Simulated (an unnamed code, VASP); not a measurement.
# Ag in VASP and in the unnamed code

INCAR

```
  ALGO = Fast
  EDIFF = 1E-6
  ENCUT = 520
  GGA = CA
  ISIF = 2
  ISMEAR = -1
  LASPH = T
  LCHARG = F
  LREAL = F
  LWAVE = F
  NBANDS = 24
  NELM = 80
  PREC = Accurate
  SIGMA = 0.05
```

The input KPOINTS:

```
k-points
0
Gamma
  10 10 10
```

POSCAR

```
Ag
1.0
    1.4730471633      0.8504641763      7.2046500000
   -1.4730471633      0.8504641763      7.2046500000
    0.0000000000     -1.7009283525      7.2046500000
Ag
3
Direct
    0.2222810000      0.2222810000      0.2222810000
    0.7777190000      0.7777190000      0.7777190000
    0.0000000000      0.0000000000      0.0000000000
```

Contents of input.yaml:

```yaml
crystal:
  lattice:
    - [1.4730471633, 0.8504641763, 7.20465]
    - [-1.4730471633, 0.8504641763, 7.20465]
    - [0.0, -1.7009283525, 7.20465]
  atoms:
    - { symbol: Ag, position: [0.222281, 0.222281, 0.222281] }
    - { symbol: Ag, position: [0.777719, 0.777719, 0.777719] }
    - { symbol: Ag, position: [0.0, 0.0, 0.0] }
hamiltonian:
  xc: lda
  pseudopotentials: { kind: paw }
kpoints:
  mp_grid: { grid: [10, 10, 10] }
scf:
  occupations: { method: fermi_dirac, width: 0.05 }
output:
  forces: true
  stress: true
  eigenvalues: true
  write_density: true
  write_potential: true
  elf: true
  volumetric_format: npy
```

Alike in both runs: task single point; functional LDA; k mesh 10 × 10 × 10; occupations fermi-dirac, width 0.05 eV; no spin polarisation.

|  | VASP | unnamed code |
| --- | --- | --- |
| version | VASP 6.6.1 | unnamed code |
| potentials or method | VASP PAW LDA potentials, release 64 (Ag) | unnamed-code PAW |
| plane-wave cutoff (eV) | 520 | 420 |
| valence electrons in the cell | 33 | 57 |

```csv
,VASP,unnamed code,unnamed code less VASP
gap on the k mesh at the Fermi level (eV),none,none,-
pressure (GPa),-11.3,-11.5,-0.17
"traceless stress, the component that is largest in VASP (GPa)",-0.36,-0.36,+0.002
```

LDA's correlation is that of Perdew and Zunger in VASP and of Perdew and Wang (1992) in the unnamed code. A gap of «none» marks a metal or a gap that the smearing closes. VASP's potentials hold 33 valence electrons a cell and the unnamed code's 57, so a difference there can come from the potentials and not from the codes.

Cost of the runs:

- unnamed code: 5.7 s of wall time on 2 threads of an AMD EPYC 7R13 (Zen 3), started by `dft run input.yaml --threads 2 --pin off --max-ram 5632MiB --backend cpu --events-out ev --progress --plain --runs-dir out`.

Each time is that of a single run on a shared host, so it is rough. A time includes anything else that the run computed. The unnamed code was a development build. These times show the scale of the cost.
